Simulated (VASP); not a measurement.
# SrMgCl4 (P4/mmm) in VASP: settings compared

Aim: see how the results for SrMgCl4 move with the level of theory and the settings. Levels: PBEsol, PBE. Tasks: single point, relaxation of cell and atoms.

Program: VASP 6.6.1. These are calculated values, not measurements. Logs are shortened: lines on timing, memory, paths and dates and some standing lists are left out, and cuts for length are marked.

### Step 1. The cell of the first run

The structure is tetragonal, space group P4/mmm (No. 123). Conventional cell: a = 4.720 Å, b = 4.720 Å, c = 6.810 Å, α = 90.00°, β = 90.00°, γ = 90.00°. Within 3.9 Å of Sr (site symmetry 4/mmm) lie 8 Cl at 2.99 Å. Mg (site symmetry 4/mmm) has 8 Cl at 2.84 Å within 3.7 Å. Cl (site symmetry 2mm) has 2 Mg at 2.84 Å and 2 Sr at 2.99 Å and 6 Cl at 3.15 to 3.66 Å within 3.7 Å.

### Step 2. Single point, PBEsol

The input, INCAR:

```
SYSTEM = SrMgCl4
PREC = Accurate
ENCUT = 600
EDIFF = 1E-6
ISMEAR = 0
SIGMA = 0.02
LREAL = .FALSE.
LASPH = .TRUE.
NELM = 120
ALGO = Normal
ISIF = 2
LWAVE = .FALSE.
LCHARG = .FALSE.
GGA = PS
NBANDS = 29
GGA_COMPAT = .FALSE.
```

The input, KPOINTS:

```
Automatic mesh
0
Gamma
  6 6 4
  0.5 0.5 0.5
```

The input, POSCAR:

```
SrMgCl4
1.0
    4.7199178646      0.0000000000      0.0000000000
    0.0000000000      4.7199178646      0.0000000000
    0.0000000000      0.0000000000      6.8097270429
Sr Mg Cl
1 1 4
Direct
    0.5000000000      0.5000000000      0.5000000000
    0.0000000000      0.0000000000      0.0000000000
    0.5000000000      0.0000000000      0.2314691767
    0.0000000000      0.5000000000      0.7685308233
    0.5000000000      0.0000000000      0.7685308233
    0.0000000000      0.5000000000      0.2314691767
```

Potentials or basis: VASP PAW PBE potentials, release 64 (Sr_sv, Mg, Cl).

Launch:

```bash
> cat potpaw_PBE.64/Sr_sv/POTCAR potpaw_PBE.64/Mg/POTCAR potpaw_PBE.64/Cl/POTCAR > POTCAR
> mpirun -np 1 vasp_std > vasp.out
```

OUTCAR:

```text
SYSTEM = SrMgCl4
   PREC = Accurate
   ENCUT = 600
   EDIFF = 1E-6
   ISMEAR = 0
   LREAL = .FALSE.
   LASPH = .TRUE.
   NELM = 120
   ISIF = 2
   GGA = PS

 ion  position               nearest neighbor table
   1  0.500  0.500  0.500-   3 2.99   4 2.99   5 2.99   6 2.99   3 2.99   5 2.99   4 2.99   6 2.99

   2  0.000  0.000  0.000-   3 2.84   4 2.84   5 2.84   6 2.84   4 2.84   6 2.84   3 2.84   5 2.84

   3  0.500  0.000  0.231-   2 2.84   2 2.84   1 2.99   1 2.99
   4  0.000  0.500  0.769-   2 2.84   2 2.84   1 2.99   1 2.99
   5  0.500  0.000  0.769-   2 2.84   2 2.84   1 2.99   1 2.99
   6  0.000  0.500  0.231-   2 2.84   2 2.84   1 2.99   1 2.99

  LATTYP: Found a simple tetragonal cell.
 ALAT       =     4.7199178646
 C/A-ratio  =     1.4427638866

  Lattice vectors:

 A1 = (   4.7199178646,   0.0000000000,   0.0000000000)
 A2 = (   0.0000000000,   4.7199178646,   0.0000000000)
 A3 = (   0.0000000000,   0.0000000000,   6.8097270429)

Analysis of symmetry for initial positions (statically):
=====================================================================
 Subroutine PRICEL returns:
 Original cell was already a primitive cell.

 Routine SETGRP: Setting up the symmetry group for a
 simple tetragonal supercell.

 Subroutine GETGRP returns: Found 16 space group operations
 (whereof 16 operations were pure point group operations)
 out of a pool of 16 trial point group operations.

The static configuration has the point symmetry D_4h.

Analysis of symmetry for dynamics (positions and initial velocities):
=====================================================================
 Subroutine PRICEL returns:
 Original cell was already a primitive cell.

 Routine SETGRP: Setting up the symmetry group for a
 simple tetragonal supercell.

 Subroutine GETGRP returns: Found 16 space group operations
 (whereof 16 operations were pure point group operations)
 out of a pool of 16 trial point group operations.

The dynamic configuration has the point symmetry D_4h.

 Subroutine INISYM returns: Found 16 space group operations
 (whereof 16 operations are pure point group operations),
 and found     1 'primitive' translations

----------------------------------------------------------------------------------------

                                     Primitive cell

  volume of cell :     151.7045

  direct lattice vectors                    reciprocal lattice vectors
     4.719917865  0.000000000  0.000000000     0.211868094  0.000000000  0.000000000
     0.000000000  4.719917865  0.000000000     0.000000000  0.211868094  0.000000000
     0.000000000  0.000000000  6.809727043     0.000000000  0.000000000  0.146848764

  length of vectors
     4.719917865  4.719917865  6.809727043     0.211868094  0.211868094  0.146848764

  position of ions in fractional coordinates (direct lattice)
     0.500000000  0.500000000  0.500000000
     0.000000000  0.000000000  0.000000000
     0.500000000  0.000000000  0.231469177
     0.000000000  0.500000000  0.768530823
     0.500000000  0.000000000  0.768530823
     0.000000000  0.500000000  0.231469177

  ion indices of the primitive-cell ions
   primitive index   ion index
                 1           1
                 2           2
                 3           3
                 4           4
                 5           5
                 6           6

----------------------------------------------------------------------------------------

 KPOINTS: Automatic mesh

Automatic generation of k-mesh.
 Grid dimensions read from file:
 generate k-points for:    6    6    4

 Generating k-lattice:

  Cartesian coordinates                     Fractional coordinates (reciprocal lattice)
     0.035311349  0.000000000  0.000000000     0.166666667  0.000000000  0.000000000
     0.000000000  0.035311349  0.000000000     0.000000000  0.166666667  0.000000000
     0.000000000  0.000000000  0.036712191     0.000000000  0.000000000  0.250000000

  Length of vectors
     0.035311349  0.035311349  0.036712191

  Shift w.r.t. Gamma in fractional coordinates (k-lattice)
     0.500000000  0.500000000  0.500000000

 Subroutine IBZKPT returns following result:
 ===========================================

 Found     12 irreducible k-points:

 Following reciprocal coordinates:
            Coordinates               Weight
  0.083333  0.083333  0.125000      8.000000
  0.250000  0.083333  0.125000     16.000000
  0.416667  0.083333  0.125000     16.000000
  0.250000  0.250000  0.125000      8.000000
  0.416667  0.250000  0.125000     16.000000
  0.416667  0.416667  0.125000      8.000000
  0.083333  0.083333  0.375000      8.000000
  0.250000  0.083333  0.375000     16.000000
  0.416667  0.083333  0.375000     16.000000
  0.250000  0.250000  0.375000      8.000000
  0.416667  0.250000  0.375000     16.000000
  0.416667  0.416667  0.375000      8.000000
   k-points           NKPTS =     12   k-points in BZ     NKDIM =     12   number of bands    NBANDS=     29
   number of dos      NEDOS =    301   number of ions     NIONS =      6
   total plane-waves  NPLWV =  86400
   dimension x,y,z NGX =    40 NGY =   40 NGZ =   54
   dimension x,y,z NGXF=    80 NGYF=   80 NGZF=  108
   ions per type =               1   1   4
   NGX,Y,Z   is equivalent  to a cutoff of  14.09, 14.09, 13.18 a.u.
   NGXF,Y,Z  is equivalent  to a cutoff of  28.18, 28.18, 26.37 a.u.
 SYSTEM =  SrMgCl4
   PREC   = accura    normal or accurate (medium, high low for compatibility)
   ISTART =      0    job   : 0-new  1-cont  2-samecut
   ICHARG =      2    charge: 1-file 2-atom 10-const
   ISPIN  =      1    spin polarized calculation?
   LNONCOLLINEAR =      F non collinear calculations
   LSORBIT =      F    spin-orbit coupling
   LASPH  =      T    aspherical Exc in radial PAW
   ENCUT  =  600.0 eV  44.10 Ry    6.64 a.u.   9.43  9.43 13.60*2*pi/ulx,y,z
   NELM   =    120;   NELMIN=  2; NELMDL= -5     # of ELM steps
   EDIFF  = 0.1E-05   stopping-criterion for ELM
   LREAL  =      F    real-space projection
   EDIFFG = 0.1E-04   stopping-criterion for IOM
   NSW    =      0    number of steps for IOM
   IBRION =     -1    ionic relax: 0-MD 1-quasi-New 2-CG
   NFREE  =      0    steps in history (QN), initial steepest desc. (CG)
   ISIF   =      2    stress and relaxation
   ISYM   =      2    0-nonsym 1-usesym 2-fastsym
   POTIM  = 0.5000    time-step for ionic-motion
   TEBEG  =    0.0;   TEEND  =   0.0 temperature during run
   PSTRESS=    0.0 pullay stress
   NELECT =      40.0000    total number of electrons
   NUPDOWN=      -1.0000    fix difference up-down
   EMIN   =  10.00;   EMAX   =-10.00  energy-range for DOS
   EFERMI =   0.00;   METHOD = LEGACY
   ISMEAR =     0;   SIGMA  =   0.02  broadening in eV -4-tet -1-fermi 0-gaus
   EFERMI_NEDOS =   21; number of points for ismear=-14 and -15
   IALGO  =     38    algorithm
   IMIX   =      4    mixing-type and parameters
     AMIX     =   0.40;   BMIX     =  1.00
     AMIX_MAG =   1.60;   BMIX_MAG =  1.00
  volume/ion in A,a.u.               =      25.28       170.63
  Fermi-wavevector in a.u.,A,eV,Ry     =   1.049773  1.983783 14.993931  1.102023
  Thomas-Fermi vector in A             =   2.184749
   LORBIT       =      0    0 simple, 1 ext, 2 COOP (PROOUT), +10 PAW based schemes
   GGA     = PS    functional components
   LHFCALC =     F    Hartree Fock is set to
   AEXX    =    0.0000 exact exchange contribution
   IVDW    =     0    specifies the selected vdW correction
   LEPSILON=     F    determine dielectric tensor
   LRPA    =     F    only Hartree local field effects (RPA)
 non-spin polarized calculation
 Gauss-broadening in eV      SIGMA  =   0.02
  energy-cutoff  :      600.00
  volume of cell :      151.70
 maximum number of plane-waves:      5083
 NGX is ok and might be reduce to    40

 number of electron      40.0000007 magnetization

 Free energy of the ion-electron system (eV)
  ---------------------------------------------------
  ext. energy  EPLUGINS =         0.00000000
  ---------------------------------------------------
  free energy    TOTEN  =       -23.49531645 eV

  energy without entropy =      -23.49531645  energy(sigma->0) =      -23.49531645

 E-fermi :   0.8699     XC(G=0):  -8.6431

 val. band max:        0.6975371860   @ k =   0.4167   0.4167   0.1250
 cond. band min:       4.0926527568   @ k =   0.0833   0.0833   0.1250
 fundamental gap:      3.3951155709
 Fermi energy:         0.8699068095

 k-point     1 :       0.0833    0.0833    0.1250
  band No.  band energies     occupation
      1     -32.2020      2.00000
      2     -14.5067      2.00000
      3     -14.2915      2.00000
      4     -14.2839      2.00000
      5     -13.0884      2.00000
      6     -12.3629      2.00000
[... 21 lines left out ...]
     28       8.2809      0.00000
     29       8.7019      0.00000

 k-point     2 :       0.2500    0.0833    0.1250
  band No.  band energies     occupation
      1     -32.2012      2.00000
      2     -14.4499      2.00000
      3     -14.4126      2.00000
      4     -14.2847      2.00000
      5     -12.9201      2.00000
      6     -12.3826      2.00000
[... 21 lines left out ...]
     28       8.4152      0.00000
     29       8.6125      0.00000

 k-point     3 :       0.4167    0.0833    0.1250
  band No.  band energies     occupation
      1     -32.2003      2.00000
      2     -14.5187      2.00000
      3     -14.3867      2.00000
      4     -14.2825      2.00000
      5     -12.7325      2.00000
      6     -12.4778      2.00000
[... 254 lines left out ...]
      5     -12.6411      2.00000
      6     -12.5202      2.00000
[... 21 lines left out ...]
     28       9.0148      0.00000
     29       9.3147      0.00000

 k-point    12 :       0.4167    0.4167    0.3750
  band No.  band energies     occupation
      1     -32.1986      2.00000
      2     -14.4975      2.00000
      3     -14.4938      2.00000
      4     -14.2810      2.00000
      5     -12.6195      2.00000
      6     -12.5876      2.00000
[... 21 lines left out ...]
     28       9.1203      0.00000
     29       9.4372      0.00000

------------------------ aborting loop because EDIFF is reached ----------------------------------------

  FORCE on cell =-STRESS in cart. coord.  units (eV):
  Direction    XX          YY          ZZ          XY          YZ          ZX
  --------------------------------------------------------------------------------------
  -------------------------------------------------------------------------------------
  Total       -1.7969704     -1.7969704     -1.8223170      0.0000000      0.0000000      0.0000000
  in kB      -18.9781079    -18.9781079    -19.2457975      0.0000000      0.0000000      0.0000000
  external PRESSURE =     -19.0673378 kB  Pullay stress =       0.0000000 kB

 VOLUME and BASIS-vectors are now :
 -----------------------------------------------------------------------------
  energy-cutoff  :      600.00
  volume of cell :      151.70
      direct lattice vectors                 reciprocal lattice vectors
     4.719917865  0.000000000  0.000000000     0.211868094  0.000000000  0.000000000
     0.000000000  4.719917865  0.000000000     0.000000000  0.211868094  0.000000000
     0.000000000  0.000000000  6.809727043     0.000000000  0.000000000  0.146848764

 POSITION                                       TOTAL-FORCE (eV/Angst)
 -----------------------------------------------------------------------------------
      2.35996      2.35996      3.40486         0.000000      0.000000     -0.000000
      0.00000      0.00000      0.00000         0.000000      0.000000     -0.000000
      2.35996      0.00000      1.57624        -0.000000     -0.000000      0.000585
      0.00000      2.35996      5.23349         0.000000      0.000000     -0.000585
      2.35996      0.00000      5.23349         0.000000      0.000000     -0.000585
      0.00000      2.35996      1.57624         0.000000      0.000000      0.000585
 -----------------------------------------------------------------------------------
    total drift:                                0.000000      0.000000     -0.000000

  FREE ENERGIE OF THE ION-ELECTRON SYSTEM (eV)
  ---------------------------------------------------
  free  energy   TOTEN  =       -23.4953164494 eV

  energy  without entropy=      -23.4953164494  energy(sigma->0) =      -23.49531645
```

Wall time 64 s (1 thread of Intel Xeon 8481C, shared host); peak memory 0.31 GiB.

What came out:

| Quantity | Value |
| --- | --- |
| Free energy | -23.4953 eV |
| Pressure | -1.9 GPa |
| Band gap on the k mesh | 3.40 eV (least direct gap 3.57 eV) |

Levels at points of the mesh, in eV from the valence-band top:
```csv
k point,band 17,band 18,band 19,band 20,band 21,band 22,band 23,band 24
"(0.08, 0.08, 0.12)",-0.55,-0.54,-0.34,-0.18,3.40,5.62,6.11,6.38
```

Caveat: the PAW data sets were made with another functional, which shifts forces and pressure a little; a shifted mesh leaves out Γ, where band edges can lie.

### Step 3. Relaxation of cell and atoms, PBE

The input, INCAR:

```
PREC = Accurate ; ENCUT = 600
EDIFF = 1E-6 ; ISMEAR = 0
SIGMA = 0.02 ; LREAL = F
LASPH = T ; NELM = 80
ALGO = Normal ; ISIF = 3
LWAVE = F ; LCHARG = F
GGA = PE ; IBRION = 2
NSW = 100 ; EDIFFG = -0.01
```

The input, KPOINTS:

```
Automatic mesh
0
Gamma
  6 6 4
```

The input, POSCAR:

```
SrMgCl4
1.0
    4.7081901084      0.0000000000      0.0000000000
    0.0000000000      4.7081901084      0.0000000000
    0.0000000000      0.0000000000      6.8384490060
Sr Mg Cl
1 1 4
Direct
    0.5000000000      0.5000000000      0.5000000000
    0.0000000000      0.0000000000      0.0000000000
    0.5000000000      0.0000000000      0.2311000567
    0.0000000000      0.5000000000      0.7688999433
    0.5000000000      0.0000000000      0.7688999433
    0.0000000000      0.5000000000      0.2311000567
```

Potentials or basis: VASP PAW PBE potentials, release 64 (Sr_sv, Mg, Cl).

Launch:

```bash
> cat potpaw_PBE.64/Sr_sv/POTCAR potpaw_PBE.64/Mg/POTCAR potpaw_PBE.64/Cl/POTCAR > POTCAR
> mpirun -np 1 vasp_std > vasp.out
```

Run time: 4.3 min. Hardware: 1 thread of Intel Xeon 8481C, shared host; peak memory 0.39 GiB.

Results (log left out):

| Property | Result |
| --- | --- |
| Free energy | -22.3027 eV |
| Relaxed volume | 25.30 Å³/atom |
| Relaxed cell | a = 4.719 Å, b = 4.719 Å, c = 6.817 Å, α = 90.00°, β = 90.00°, γ = 90.00° |
| Space group after relaxing (to 0.1 Å) | P4/mmm (No. 123) |
| Energy gained by relaxing | 0.2 meV/atom |
| Ionic steps | 3 |
| Pressure after relaxing | 0.0 GPa |
| Largest force after relaxing | 0.005 eV/Å |
| Band gap on the k mesh | 3.11 eV (least direct gap 3.22 eV) |

Forces on the atoms (eV/Å):
```
Sr   0.000  0.000  0.000
Mg   0.000  0.000  0.000
Cl   0.000  0.000  0.005
Cl   0.000  0.000 -0.005
Cl   0.000  0.000 -0.005
Cl   0.000  0.000  0.005
```

The path:
```tsv
step	energy change (eV)	largest force (eV/Å)	pressure (GPa)	volume (Å³)
1	0.0000	0.0210	0.04	151.59
2	-0.0008	0.0036	0.01	151.73
3	-0.0009	0.0054	-0.01	151.80
```

Final structure:
```
CELL_PARAMETERS angstrom
4.71907 0.00000 0.00000
0.00000 4.71907 0.00000
0.00000 0.00000 6.81664
ATOMIC_POSITIONS crystal
Sr 0.50000 0.50000 0.50000
Mg 0.00000 0.00000 0.00000
Cl 0.50000 0.00000 0.23088
Cl 0.00000 0.50000 0.76912
Cl 0.50000 0.00000 0.76912
Cl 0.00000 0.50000 0.23088
```

Levels at points of the mesh, in eV from the valence-band top:
| k point | band 18 | band 19 | band 20 | band 21 | band 22 | band 23 |
| --- | --- | --- | --- | --- | --- | --- |
| (0.00, 0.00, 0.00) | -0.43 | -0.43 | -0.11 | 3.11 | 5.53 | 6.16 |
| (0.50, 0.00, 0.00) | -1.28 | -0.58 | -0.37 | 4.93 | 6.22 | 6.22 |
| (0.50, 0.50, 0.00) | -0.41 | -0.05 | 0.00 | 3.63 | 6.31 | 7.18 |
| (0.00, 0.00, 0.50) | -0.69 | -0.34 | -0.34 | 3.76 | 5.14 | 6.20 |
| (0.50, 0.00, 0.50) | -1.54 | -1.26 | -1.17 | 5.11 | 6.66 | 6.70 |
| (0.50, 0.50, 0.50) | -0.25 | -0.18 | -0.11 | 4.85 | 5.48 | 7.00 |

A k mesh can miss the band edges.
